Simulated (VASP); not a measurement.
# CdInS2: single point with PBE

CdInS2:

```xyz
4
Lattice="3.9385 0.0000 0.0000 -1.9693 3.4108 0.0000 0.0000 0.0000 6.9301" Properties=species:S:1:pos:R:3 pbc="T T T"
Cd    0.0000    0.0000    0.0000
In    0.0000    0.0000    3.4650
S     1.9693    1.1369    5.2520
S     0.0000    2.2739    1.6781
```

```json
{
  "Program": "VASP 6.6.1",
  "Task": "single point",
  "Functional": "PBE",
  "Potentials or basis": "VASP PAW PBE potentials, release 64 (Cd, In_d, S)",
  "Cutoff": "520 eV",
  "k mesh": "15 × 15 × 8",
  "Occupations": "gaussian, width 0.15 eV",
  "Spin": "no spin polarisation",
  "Dipole correction": "no",
  "Further INCAR settings": "ALGO = Normal; EDIFF = 1e-07; NBANDS = 26"
}
```

```
Pressure               : -2.7 GPa
Largest force          : 0.021 eV/Å
Band gap on the k mesh : zero (an odd number of electrons rules out a gap without spin polarisation)
```

Forces on the atoms (eV/Å):
```
Cd   0.000  0.000  0.000
In   0.000  0.000  0.000
S    0.000  0.000  0.021
S    0.000  0.000 -0.021
```

Stress tensor (GPa, compression positive):
```
-2.53  0.00  0.00
 0.00 -2.53  0.00
 0.00  0.00 -3.15
```

Levels at points of the mesh, in eV from the Fermi level:
| k point | band 16 | band 17 | band 18 | band 19 | band 20 | band 21 |
| --- | --- | --- | --- | --- | --- | --- |
| (0.00, 0.00, 0.00) | -1.81 | -1.81 | -1.37 | -1.37 | 1.99 | 4.15 |
| (0.00, 0.00, 0.50) | -1.65 | -1.50 | -1.50 | 0.52 | 1.11 | 4.57 |

Run time: 8.1 min on 1 thread of Intel Xeon 6975P-C, on a shared host, peak memory 0.57 GiB.

Caveat: spin-orbit coupling is left out, which moves the levels of the heavy elements; an odd number of electrons without spin polarisation forces a metal; a magnetic or distorted state may lie lower.
